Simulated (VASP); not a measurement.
# CdS (Fm-3m) in VASP: settings compared

CdS is run at these levels: RPBE+D3(BJ), PBEsol+D3(BJ); tasks: single point.

All numbers are computed with VASP 6.6.1; they aren't measurements. Logs are shortened: lines on timing, memory, paths and dates and some standing lists are left out, and cuts for length are marked.

## (1) The cell of the first run

The structure is cubic, space group Fm-3m (No. 225). The conventional cell has a = 5.190 Å, b = 5.190 Å, c = 5.190 Å, α = 90.00°, β = 90.00°, γ = 90.00°. Within 3.4 Å of Cd (site symmetry m-3m) lie 6 S at 2.60 Å. S (site symmetry m-3m) has 6 Cd at 2.60 Å within 3.4 Å.

## (2) Single point, RPBE+D3(BJ)

The input, INCAR:

```
PREC = Accurate
ENCUT = 520
EDIFF = 1E-6
ISMEAR = -1
SIGMA = 0.05
LREAL = F
LASPH = T
NELM = 60
ALGO = Normal
ISIF = 2
LWAVE = F
LCHARG = F
GGA = RP
IVDW = 12
NBANDS = 16
```

The input, KPOINTS:

```
Automatic mesh
0
Gamma
  8 8 8
```

The input, POSCAR:

```
CdS
1.0
    0.0000000000      2.5950520107      2.5950520107
    2.5950520107      0.0000000000      2.5950520107
    2.5950520107      2.5950520107      0.0000000000
Cd S
1 1
Direct
    0.0000000000      0.0000000000      0.0000000000
    0.5000000000      0.5000000000      0.5000000000
```

Potentials or basis: VASP PAW PBE potentials, release 64 (Cd, S).

Command:

```bash
$ cat potpaw_PBE.64/Cd/POTCAR potpaw_PBE.64/S/POTCAR > POTCAR
$ mpirun -np 1 vasp_std > vasp.out
```

OUTCAR:

```text
PREC = Accurate
   ENCUT = 520
   EDIFF = 1E-6
   ISMEAR = -1
   LREAL = F
   LASPH = T
   NELM = 60
   ISIF = 2
   GGA = RP
   IVDW = 12
 IVDW          = 12

 ion  position               nearest neighbor table
   1  0.000  0.000  0.000-   2 2.60   2 2.60   2 2.60   2 2.60   2 2.60   2 2.60
   2  0.500  0.500  0.500-   1 2.60   1 2.60   1 2.60   1 2.60   1 2.60   1 2.60

  LATTYP: Found a face centered cubic cell.
 ALAT       =     5.1901040214

  Lattice vectors:

 A1 = (   0.0000000000,   2.5950520107,   2.5950520107)
 A2 = (   2.5950520107,   0.0000000000,   2.5950520107)
 A3 = (   2.5950520107,   2.5950520107,   0.0000000000)

Analysis of symmetry for initial positions (statically):
=====================================================================
 Subroutine PRICEL returns:
 Original cell was already a primitive cell.

 Routine SETGRP: Setting up the symmetry group for a
 face centered cubic supercell.

 Subroutine GETGRP returns: Found 48 space group operations
[... 9 lines left out ...]

 Routine SETGRP: Setting up the symmetry group for a
 face centered cubic supercell.

 Subroutine GETGRP returns: Found 48 space group operations
[... 11 lines left out ...]
                                     Primitive cell

  volume of cell :      34.9517

  direct lattice vectors                    reciprocal lattice vectors
     0.000000000  2.595052011  2.595052011    -0.192674366  0.192674366  0.192674366
     2.595052011  0.000000000  2.595052011     0.192674366 -0.192674366  0.192674366
     2.595052011  2.595052011  0.000000000     0.192674366  0.192674366 -0.192674366

  length of vectors
     3.669957749  3.669957749  3.669957749     0.333721791  0.333721791  0.333721791

  position of ions in fractional coordinates (direct lattice)
     0.000000000  0.000000000  0.000000000
     0.500000000  0.500000000  0.500000000

  ion indices of the primitive-cell ions
   primitive index   ion index
                 1           1
                 2           2

----------------------------------------------------------------------------------------

 KPOINTS: Automatic mesh

Automatic generation of k-mesh.
 Grid dimensions read from file:
 generate k-points for:    8    8    8

 Generating k-lattice:

  Cartesian coordinates                     Fractional coordinates (reciprocal lattice)
    -0.024084296  0.024084296  0.024084296     0.125000000  0.000000000  0.000000000
     0.024084296 -0.024084296  0.024084296     0.000000000  0.125000000  0.000000000
     0.024084296  0.024084296 -0.024084296     0.000000000  0.000000000  0.125000000

  Length of vectors
     0.041715224  0.041715224  0.041715224

  Shift w.r.t. Gamma in fractional coordinates (k-lattice)
     0.000000000  0.000000000  0.000000000

 Subroutine IBZKPT returns following result:
 ===========================================

 Found     29 irreducible k-points:

 Following reciprocal coordinates:
            Coordinates               Weight
  0.000000  0.000000  0.000000      1.000000
  0.125000  0.000000  0.000000      8.000000
  0.250000  0.000000  0.000000      8.000000
  0.375000  0.000000  0.000000      8.000000
  0.500000  0.000000  0.000000      4.000000
  0.125000  0.125000  0.000000      6.000000
[... 16 lines left out ...]
  0.500000  0.250000  0.125000     48.000000
 -0.375000  0.250000  0.125000     24.000000
 [... further k-points ...]
   k-points           NKPTS =     29   k-points in BZ     NKDIM =     29   number of bands    NBANDS=     16
   number of dos      NEDOS =    301   number of ions     NIONS =      2
   total plane-waves  NPLWV =  21952
   dimension x,y,z NGX =    28 NGY =   28 NGZ =   28
   dimension x,y,z NGXF=    56 NGYF=   56 NGZF=   56
   ions per type =               1   1
   NGX,Y,Z   is equivalent  to a cutoff of  12.68, 12.68, 12.68 a.u.
   NGXF,Y,Z  is equivalent  to a cutoff of  25.37, 25.37, 25.37 a.u.
 SYSTEM =  unknown system
   PREC   = accura    normal or accurate (medium, high low for compatibility)
   ISTART =      0    job   : 0-new  1-cont  2-samecut
   ICHARG =      2    charge: 1-file 2-atom 10-const
   ISPIN  =      1    spin polarized calculation?
   LNONCOLLINEAR =      F non collinear calculations
   LSORBIT =      F    spin-orbit coupling
   LASPH  =      T    aspherical Exc in radial PAW
   ENCUT  =  520.0 eV  38.22 Ry    6.18 a.u.   6.82  6.82  6.82*2*pi/ulx,y,z
   NELM   =     60;   NELMIN=  2; NELMDL= -5     # of ELM steps
   EDIFF  = 0.1E-05   stopping-criterion for ELM
   LREAL  =      F    real-space projection
   EDIFFG = 0.1E-04   stopping-criterion for IOM
   NSW    =      0    number of steps for IOM
   IBRION =     -1    ionic relax: 0-MD 1-quasi-New 2-CG
   NFREE  =      0    steps in history (QN), initial steepest desc. (CG)
   ISIF   =      2    stress and relaxation
   ISYM   =      2    0-nonsym 1-usesym 2-fastsym
   POTIM  = 0.5000    time-step for ionic-motion
   TEBEG  =    0.0;   TEEND  =   0.0 temperature during run
   PSTRESS=    0.0 pullay stress
   NELECT =      18.0000    total number of electrons
   NUPDOWN=      -1.0000    fix difference up-down
   EMIN   =  10.00;   EMAX   =-10.00  energy-range for DOS
   EFERMI =   0.00;   METHOD = LEGACY
   ISMEAR =    -1;   SIGMA  =   0.05  broadening in eV -4-tet -1-fermi 0-gaus
   EFERMI_NEDOS =   21; number of points for ismear=-14 and -15
   IALGO  =     38    algorithm
   IMIX   =      4    mixing-type and parameters
     AMIX     =   0.40;   BMIX     =  1.00
     AMIX_MAG =   1.60;   BMIX_MAG =  1.00
  volume/ion in A,a.u.               =      17.48       117.93
  Fermi-wavevector in a.u.,A,eV,Ry     =   1.312229  2.479753 23.428480  1.721945
  Thomas-Fermi vector in A             =   2.442636
   LORBIT       =      0    0 simple, 1 ext, 2 COOP (PROOUT), +10 PAW based schemes
   GGA     = RP    functional components
   LHFCALC =     F    Hartree Fock is set to
   AEXX    =    0.0000 exact exchange contribution
   IVDW    =    12    specifies the selected vdW correction
   LEPSILON=     F    determine dielectric tensor
   LRPA    =     F    only Hartree local field effects (RPA)
 non-spin polarized calculation
  energy-cutoff  :      520.00
  volume of cell :       34.95
 maximum number of plane-waves:       960
   NGX = 13   NGY = 13   NGZ = 13

 number of electron      18.0000001 magnetization

 Free energy of the ion-electron system (eV)
  ---------------------------------------------------
  ext. energy  EPLUGINS =         0.00000000
  ---------------------------------------------------
  free energy    TOTEN  =        -4.69426367 eV

  energy without entropy =       -4.69366457  energy(sigma->0) =       -4.69396412

 E-fermi :   4.9384     XC(G=0): -11.0732

 val. band max:        4.7419730630   @ k =   0.5000   0.0000   0.0000
 cond. band min:       5.0410228591   @ k =   0.5000   0.5000   0.0000
 fundamental gap:      0.2990497961
 Fermi energy:         4.9383502802

 k-point     1 :       0.0000    0.0000    0.0000
  band No.  band energies     occupation
      1      -9.3218      2.00000
      2      -3.3379      2.00000
      3      -3.3379      2.00000
      4      -3.3360      2.00000
      5      -3.3360      2.00000
      6      -3.3360      2.00000
[... 8 lines left out ...]
     15      17.4152      0.00000
     16      17.4152      0.00000

 k-point     2 :       0.1250    0.0000    0.0000
  band No.  band energies     occupation
      1      -9.1469      2.00000
      2      -3.4154      2.00000
      3      -3.4154      2.00000
      4      -3.3661      2.00000
      5      -3.2908      2.00000
      6      -3.2908      2.00000
[... 8 lines left out ...]
     15      15.4735      0.00000
     16      16.6085      0.00000

 k-point     3 :       0.2500    0.0000    0.0000
  band No.  band energies     occupation
      1      -8.6674      2.00000
      2      -3.5932      2.00000
      3      -3.5932      2.00000
      4      -3.4801      2.00000
      5      -3.1788      2.00000
      6      -3.1787      2.00000
[... 8 lines left out ...]
     15      15.7781      0.00000
     16      16.3695      0.00000

 k-point     4 :       0.3750    0.0000    0.0000
  band No.  band energies     occupation
      1      -8.0615      2.00000
      2      -3.7589      2.00000
      3      -3.7589      2.00000
      4      -3.7213      2.00000
      5      -3.0633      2.00000
      6      -3.0633      2.00000
[... 8 lines left out ...]
     15      17.0195      0.00000
     16      17.0195      0.00000

 k-point     5 :       0.5000    0.0000    0.0000
  band No.  band energies     occupation
      1      -7.7452      2.00000
      2      -3.9034      2.00000
      3      -3.8245      2.00000
      4      -3.8245      2.00000
      5      -3.0144      2.00000
      6      -3.0144      2.00000
[... 8 lines left out ...]
     15      17.8754      0.00000
     16      17.8754      0.00000

 k-point     6 :       0.1250    0.1250    0.0000
  band No.  band energies     occupation
      1      -9.0969      2.00000
      2      -3.5046      2.00000
      3      -3.3737      2.00000
      4      -3.3135      2.00000
      5      -3.2956      2.00000
      6      -3.2956      2.00000
[... 8 lines left out ...]
     15      17.6172      0.00000
     16      17.9281      0.00000

 k-point     7 :       0.2500    0.1250    0.0000
  band No.  band energies     occupation
      1      -8.7446      2.00000
      2      -3.6523      2.00000
      3      -3.4270      2.00000
      4      -3.4188      2.00000
      5      -3.2257      2.00000
      6      -3.1699      2.00000
[... 8 lines left out ...]
     15      17.1219      0.00000
     16      18.0197      0.00000

 k-point     8 :       0.3750    0.1250    0.0000
  band No.  band energies     occupation
      1      -8.2177      2.00000
      2      -3.7574      2.00000
      3      -3.5970      2.00000
      4      -3.5396      2.00000
      5      -3.1146      2.00000
      6      -3.0495      2.00000
[... 8 lines left out ...]
     15      17.7858      0.00000
     16      18.0448      0.00000

 k-point     9 :       0.5000    0.1250    0.0000
  band No.  band energies     occupation
      1      -7.8146      2.00000
      2      -3.7817      2.00000
      3      -3.7417      2.00000
      4      -3.6758      2.00000
      5      -3.0150      2.00000
      6      -3.0047      2.00000
[... 8 lines left out ...]
     15      18.0571      0.00000
     16      19.1877      0.00000
[... 172 lines left out ...]
 k-point    19 :       0.5000    0.3750    0.0000
  band No.  band energies     occupation
      1      -8.0823      2.00000
      2      -3.5643      2.00000
      3      -3.2764      2.00000
      4      -3.0437      2.00000
      5      -2.9419      2.00000
      6      -2.3615      2.00000
[... 8 lines left out ...]
     15      19.2347      0.00000
     16      20.4001      0.00000

 k-point    20 :      -0.3750    0.3750    0.0000
  band No.  band energies     occupation
      1      -7.9343      2.00000
      2      -3.5561      2.00000
      3      -3.4696      2.00000
      4      -3.1837      2.00000
      5      -2.9666      2.00000
      6      -2.3305      2.00000
[... 8 lines left out ...]
     15      17.7284      0.00000
     16      21.5333      0.00000

 k-point    21 :       0.5000    0.5000    0.0000
  band No.  band energies     occupation
      1      -8.1279      2.00000
      2      -3.5921      2.00000
      3      -3.1698      2.00000
      4      -2.9143      2.00000
      5      -2.9143      2.00000
      6      -1.8657      2.00000
[... 8 lines left out ...]
     15      19.6072      0.00000
     16      19.6072      0.00000

 k-point    22 :       0.3750    0.2500    0.1250
  band No.  band energies     occupation
      1      -8.3966      2.00000
      2      -3.7034      2.00000
      3      -3.5033      2.00000
      4      -3.4539      2.00000
      5      -3.1587      2.00000
      6      -3.0455      2.00000
[... 8 lines left out ...]
     15      18.3187      0.00000
     16      19.7996      0.00000

 k-point    23 :       0.5000    0.2500    0.1250
  band No.  band energies     occupation
      1      -8.0060      2.00000
      2      -3.6702      2.00000
      3      -3.6348      2.00000
      4      -3.4665      2.00000
      5      -3.0598      2.00000
      6      -2.9213      2.00000
[... 8 lines left out ...]
     15      19.0243      0.00000
     16      19.8021      0.00000

 k-point    24 :      -0.3750    0.2500    0.1250
  band No.  band energies     occupation
      1      -7.8288      2.00000
      2      -3.7351      2.00000
      3      -3.5776      2.00000
      4      -3.4710      2.00000
      5      -3.0000      2.00000
      6      -2.8664      2.00000
[... 8 lines left out ...]
     15      18.0618      0.00000
     16      20.0735      0.00000

 [... further k-points ...]

------------------------ aborting loop because EDIFF is reached ----------------------------------------

 Edisp (eV)   -3.70157

 E8    (eV) :    -2.2311

  FORCE on cell =-STRESS in cart. coord.  units (eV):
  Direction    XX          YY          ZZ          XY          YZ          ZX
  --------------------------------------------------------------------------------------
  -------------------------------------------------------------------------------------
  Total       0.17251     0.17251     0.17251    -0.00000    -0.00000     0.00000
  in kB       7.90776     7.90776     7.90776    -0.00000    -0.00000     0.00000
  external pressure =        7.91 kB  Pullay stress =        0.00 kB

 VOLUME and BASIS-vectors are now :
 -----------------------------------------------------------------------------
  energy-cutoff  :      520.00
  volume of cell :       34.95
      direct lattice vectors                 reciprocal lattice vectors
     0.000000000  2.595052011  2.595052011    -0.192674366  0.192674366  0.192674366
     2.595052011  0.000000000  2.595052011     0.192674366 -0.192674366  0.192674366
     2.595052011  2.595052011  0.000000000     0.192674366  0.192674366 -0.192674366

 POSITION                                       TOTAL-FORCE (eV/Angst)
 -----------------------------------------------------------------------------------
      0.00000      0.00000      0.00000         0.000000     -0.000000     -0.000000
      2.59505      2.59505      2.59505        -0.000000      0.000000      0.000000
 -----------------------------------------------------------------------------------
    total drift:                                0.000000      0.000000      0.000000

  FREE ENERGIE OF THE ION-ELECTRON SYSTEM (eV)
  ---------------------------------------------------
  free  energy   TOTEN  =        -8.3958321695 eV

  energy  without entropy=       -8.3952330730  energy(sigma->0) =       -8.39553262
```

It took 9.1 s on 1 thread of AMD EPYC 9R45 (Zen 5), shared host; peak memory 0.14 GiB.

What came out:

| Item | Value |
| --- | --- |
| Free energy | -8.3958 eV |
| Pressure | 0.8 GPa |
| Band gap on the k mesh | 0.30 eV, indirect (least direct gap 2.96 eV) |
| Dispersion energy per atom | -1.851 eV |

Levels at points of the mesh, in eV from the valence-band top:
| k point | band 6 | band 7 | band 8 | band 9 | band 10 | band 11 | band 12 | band 13 |
| --- | --- | --- | --- | --- | --- | --- | --- | --- |
| (0.00, 0.00, 0.00) | -8.08 | -1.14 | -1.14 | -1.14 | 1.82 | 9.22 | 9.22 | 9.22 |
| (0.50, 0.00, 0.00) | -7.76 | -5.58 | 0.00 | 0.00 | 3.40 | 5.78 | 5.78 | 8.34 |
| (0.50, 0.50, 0.00) | -6.61 | -5.40 | -2.86 | -2.86 | 0.30 | 5.80 | 11.04 | 12.63 |

Caveat: the PAW data sets were made with another functional, which shifts forces and pressure a little.

## (3) Single point, PBEsol+D3(BJ)

This run uses another cell than the first one, of 19.01 Å³/atom, 1.088 times its volume.

The input, INCAR:

```
SYSTEM = CdS
PREC = Accurate ; ENCUT = 520
EDIFF = 1E-6 ; ISMEAR = -1
SIGMA = 0.05 ; LREAL = .False.
LASPH = .True. ; NELM = 80
ALGO = Normal ; ISIF = 2
LWAVE = .False. ; LCHARG = .False.
GGA = PS ; IVDW = 12
NBANDS = 16
```

The input, KPOINTS:

```
regular mesh
0
Gamma
  8 8 8
  0 0 0
```

The input, POSCAR:

```
CdS
1.0
    0.0000000000      2.6686951326      2.6686951326
    2.6686951326      0.0000000000      2.6686951326
    2.6686951326      2.6686951326      0.0000000000
Cd S
1 1
Direct
    0.0000000000      0.0000000000      0.0000000000
    0.5000000000      0.5000000000      0.5000000000
```

Potentials or basis: VASP PAW PBE potentials, release 64 (Cd, S).

Command:

```bash
$ cat potpaw_PBE.64/Cd/POTCAR potpaw_PBE.64/S/POTCAR > POTCAR
$ mpirun -np 1 vasp_std > vasp.out
```

Run time: 9.9 s. Hardware: 1 thread of AMD EPYC 9R45 (Zen 5), shared host; peak memory 0.14 GiB.

The run converged. Its results:

```
Free energy                : -7.3332 eV
Pressure                   : 0.7 GPa
Dispersion energy per atom : -0.352 eV
```

Levels at points of the mesh, in eV from the Fermi level:
| k point | band 7 | band 8 | band 9 | band 10 | band 11 | band 12 |
| --- | --- | --- | --- | --- | --- | --- |
| (0.00, 0.00, 0.00) | -1.06 | -1.06 | -1.06 | 1.00 | 9.03 | 9.03 |
| (0.50, 0.00, 0.00) | -5.39 | -0.13 | -0.13 | 3.15 | 5.60 | 5.60 |
| (0.50, 0.50, 0.00) | -4.98 | -2.63 | -2.63 | -0.02 | 5.66 | 10.10 |

Caveat: the PAW data sets were made with another functional, which shifts forces and pressure a little; pairwise dispersion overbinds metals, which lowers pressure and volume.
